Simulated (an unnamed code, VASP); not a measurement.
**MgRe3: VASP beside the unnamed code**

INCAR

```
  PREC = Accurate
  ENCUT = 520
  EDIFF = 1E-6
  ISMEAR = -1
  SIGMA = 0.1
  LREAL = F
  LASPH = T
  NELM = 80
  ALGO = Normal
  ISIF = 2
  LWAVE = F
  LCHARG = F
  GGA = PE
  NBANDS = 20
```

File KPOINTS:

```
regular mesh
0
Gamma
  10 10 10
```

File POSCAR:

```
MgRe3
1.0
    0.0000000000      3.1456753000      3.1145300000
    3.1456753000      0.0000000000      3.1145300000
    3.1456753000      3.1456753000      0.0000000000
Mg Re
1 3
Direct
    0.0000000000      0.0000000000      0.0000000000
    0.2500000000      0.2500000000      0.2500000000
    0.5000000000      0.5000000000      0.5000000000
    0.7500000000      0.7500000000      0.7500000000
```

Input for the unnamed code:

```yaml
crystal:
  lattice:
    - [0.0, 3.1456752999999997, 3.11453]
    - [3.1456752999999997, 0.0, 3.11453]
    - [3.1456752999999997, 3.1456752999999997, 0.0]
  atoms:
    - { symbol: Mg, position: [0.0, 0.0, 0.0] }
    - { symbol: Re, position: [0.25, 0.25, 0.25] }
    - { symbol: Re, position: [0.5, 0.5, 0.5] }
    - { symbol: Re, position: [0.75, 0.75, 0.75] }
basis:
  ecutwfc: 520.0
kpoints:
  mp_grid:
    grid: [10, 10, 10]
scf:
  occupations:
    method: fermi_dirac
    width: 0.1
output:
  stress: true
```

Alike in both runs: task single point; functional PBE; k mesh 10 × 10 × 10; occupations fermi-dirac, width 0.1 eV; no spin polarisation.

```csv
,VASP,unnamed code
version,VASP 6.6.1,unnamed code
potentials or method,"VASP PAW PBE potentials, release 64 (Mg, Re), cutoff 520 eV","plane waves, PAW"
valence electrons in the cell,23,55
```

```csv
,VASP,unnamed code,unnamed code less VASP
pressure (GPa),-5.9,-5.3,+0.63
"traceless stress, the component that is largest in VASP (GPa)",0.80,0.81,+0.005
```

VASP's potentials hold 23 valence electrons a cell and the unnamed code's 55, so a difference there can come from the potentials and not from the codes.

Spin-orbit coupling is off throughout.
